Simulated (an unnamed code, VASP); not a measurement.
# AgCl in VASP and in the unnamed code

The input INCAR:

```
  ALGO = Normal
  EDIFF = 1E-6
  ENCUT = 520
  GGA = PS
  ISIF = 2
  ISMEAR = -1
  LASPH = True
  LCHARG = False
  LREAL = False
  LWAVE = False
  NBANDS = 26
  NELM = 80
  PREC = Accurate
  SIGMA = 0.03
```

The input KPOINTS:

```
k-points
0
Gamma
  9 9 8
```

Contents of POSCAR:

```
AgCl
1.0
    1.8709097030     -5.5565952358      0.0000000000
    1.8709097030      5.5565952358      0.0000000000
    0.0000000000      0.0000000000      3.8455566030
Ag Cl
2 2
Direct
    0.3965554000      0.6034446000      0.7500000000
    0.6034446000      0.3965554000      0.2500000000
    0.8654487300      0.1345512700      0.2500000000
    0.1345512700      0.8654487300      0.7500000000
```

Input for the unnamed code:

```yaml
crystal:
  lattice:
    - [1.870909703, -5.5565952358, 0.0]
    - [1.870909703, 5.5565952358, 0.0]
    - [0.0, 0.0, 3.845556603]
  atoms:
    - { symbol: Ag, position: [0.3965554, 0.6034446, 0.75] }
    - { symbol: Ag, position: [0.6034446, 0.3965554, 0.25] }
    - { symbol: Cl, position: [0.86544873, 0.13455127, 0.25] }
    - { symbol: Cl, position: [0.13455127, 0.86544873, 0.75] }
kpoints:
  mp_grid: { grid: [9, 9, 8] }
  band_path:
    path:
      - [0.0, 0.0, 0.0]
      - [-0.5, 0.5, 0.0]
      - [-0.2783418463, 0.7216581537, 0.0]
      - [0.2783418463, 0.2783418463, 0.0]
      - [0.0, 0.0, 0.0]
      - [0.0, 0.0, 0.5]
      - [0.2783418463, 0.2783418463, 0.5]
      - [-0.2783418463, 0.7216581537, 0.5]
      - [-0.5, 0.5, 0.5]
    npoints: 5
scf:
  occupations: { method: fermi_dirac, width: 0.03 }
hamiltonian:
  xc: pbesol
  pseudopotentials: { kind: all_electron, lapw: { basis_error: 0.001 } }
output:
  forces: true
  stress: true
  eigenvalues: true
```

Change from the starting cell: zz strain of -2 %.

Alike in both runs: task single point; functional PBEsol; k mesh 9 × 9 × 8; occupations fermi-dirac, width 0.03 eV; no spin polarisation.

```csv
,VASP,unnamed code
version,VASP 6.6.1,unnamed code
potentials or method,"VASP PAW PBE potentials, release 64 (Ag, Cl), cutoff 520 eV","all-electron LAPW, scalar-relativistic"
```

|  | VASP | unnamed code | unnamed code less VASP |
| --- | --- | --- | --- |
| pressure (GPa) | -1.8 | -1.7 | +0.10 |
| traceless stress, the component that is largest in VASP (GPa) | 0.24 | 0.21 | -0.036 |
| rms of the force components (eV/Å) | 0.012 | 0.012 | -0.0001 |

VASP's potentials were made for PBE, not for PBEsol. Atom by atom the forces differ by 0.002 eV/Å (rms over components). The unnamed code ran all-electron here, and VASP with PAW potentials.

Cost of the runs:

- unnamed code: 101 s of wall time on 1 thread of an Arm Neoverse V2, started by `dft run input.yaml --threads 1 --pin off --max-ram 6144MiB --backend cpu --events-out ev --progress --plain --runs-dir out`.

Each run was timed once on a host shared with other jobs, which can slow it. A time includes anything else that the run computed. The unnamed code was a development build. These times show the scale of the cost.
